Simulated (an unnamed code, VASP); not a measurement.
# One calculation of Sr, two programs

```
Sr
1.0
     3.66863   -2.11844   -0.06962
     3.66863    2.11844   -0.06962
    -2.22936    0.00000   14.19776
Sr
4
Direct
  0.20621 0.20621 0.12422
  0.79379 0.79379 0.87578
  0.37825 0.37825 0.62667
  0.62175 0.62175 0.37333
```

Alike in both runs: functional PBE; k mesh 4 × 4 × 2; occupations gaussian, width 0.1 eV; no spin polarisation.

The unnamed code relaxed the structure, and its values are those at the end. VASP's run is a single point on that final structure, the one shown.

```csv
,VASP,unnamed code
version,VASP 6.6.1,unnamed code
potentials or method,"VASP PAW PBE potentials, release 64 (Sr_sv)","scalar-relativistic, plane waves, PAW"
plane-wave cutoff (eV),520,420
valence electrons in the cell,40,40
```

```tsv
	VASP	unnamed code	unnamed code less VASP
gap on the k mesh at the Fermi level (eV)	none	none	-
pressure (GPa)	0.1	0.1	0.00
rms of the force components (eV/Å)	0.013	0.013	+0.0001
```

A gap of «none» marks a metal or a gap that the smearing closes.

The k mesh is coarse, so the values compare programs but aren't converged.
